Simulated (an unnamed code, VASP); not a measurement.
## NaF: VASP beside the unnamed code

The input INCAR:

```
SYSTEM = NaF
ALGO     = Normal         ! electronic algorithm
EDIFF    = 1E-6           ! SCF threshold, eV
ENCUT    = 520            ! plane-wave cutoff, eV
GGA      = PE             ! functional
ISIF     = 2              ! what is computed and relaxed
ISMEAR   = -1             ! smearing method
LASPH    = .True.         ! aspherical terms in the spheres
LCHARG   = .False.        ! write CHGCAR
LREAL    = .False.        ! projectors in reciprocal space
LWAVE    = .False.        ! write WAVECAR
NBANDS   = 22             ! bands
NELM     = 80             ! most SCF steps
PREC     = Accurate       ! precision mode
SIGMA    = 0.02           ! smearing width, eV
```

The input KPOINTS:

```
k-points
0
Gamma
  12 12 6
  0 0 0
```

File POSCAR:

```
NaF
1.0
    3.8680646418      0.0000000000      0.0000000000
   -1.9340323209      3.3498422433      0.0000000000
    0.0000000000      0.0000000000      4.5513806497
Na F
2 2
Direct
    0.3333333333      0.6666666667     -0.0625000000
    0.6666666667      0.3333333333      0.4375000000
    0.3333333333      0.6666666667      0.4375000000
    0.6666666667      0.3333333333      0.9375000000
```

Input for the unnamed code:

```yaml
crystal:
  lattice:
    - [3.8680646418, 0.0, 0.0]
    - [-1.9340323209, 3.3498422433, 0.0]
    - [0.0, 0.0, 4.5513806497]
  atoms:
    - { symbol: Na, position: [0.3333333333, 0.6666666667, -0.0625] }
    - { symbol: Na, position: [0.6666666667, 0.3333333333, 0.4375] }
    - { symbol: F, position: [0.3333333333, 0.6666666667, 0.4375] }
    - { symbol: F, position: [0.6666666667, 0.3333333333, 0.9375] }
kpoints:
  mp_grid: { grid: [12, 12, 6] }
  band_path:
    path:
      - [0.0, 0.0, 0.0]
      - [0.5, 0.0, 0.0]
      - [0.3333333333, 0.3333333333, 0.0]
      - [0.0, 0.0, 0.5]
      - [0.5, 0.0, 0.5]
      - [0.3333333333, 0.3333333333, 0.5]
    npoints: 1
hamiltonian:
  xc: pbe
scf:
  occupations: { method: fermi_dirac, width: 0.02 }
  n_extra_bands: 5
output:
  forces: true
  stress: true
  eigenvalues: true
```

Alike in both runs: task single point; functional PBE; k mesh 12 × 12 × 6; occupations fermi-dirac, width 0.02 eV; no spin polarisation.

|  | VASP | unnamed code |
| --- | --- | --- |
| version | VASP 6.6.1 | unnamed code |
| potentials or method | VASP PAW PBE potentials, release 64 (Na_pv, F) | plane waves, PAW |
| plane-wave cutoff (eV) | 520 | 420 |
| valence electrons in the cell | 28 | 32 |

The unnamed code gave:

- gap on the k mesh at the Fermi level (eV): 5.69
- pressure (GPa): 2.5
- traceless stress, the component that is largest in VASP (GPa): 0.43

Estimate VASP's values.

gap on the k mesh at the Fermi level (eV): 5.68; pressure (GPa): 2.5; traceless stress, the component that is largest in VASP (GPa): 0.43.

With one functional, cell and mesh, what is left measures potentials, basis and numerics. VASP's potentials hold 28 valence electrons a cell and the unnamed code's 32, so a difference there can come from the potentials and not from the codes.

How long it took:

- unnamed code: 4.6 s of wall time on 2 threads of an Arm Neoverse N1, started by `dft run input.yaml --threads 2 --pin off --max-ram 2211MiB --backend cpu --events-out ev --progress --plain --runs-dir out`.

Each time is that of a single run on a host shared with other jobs, which can slow it. A run may also have computed things that aren't shown. The unnamed code was a development build.
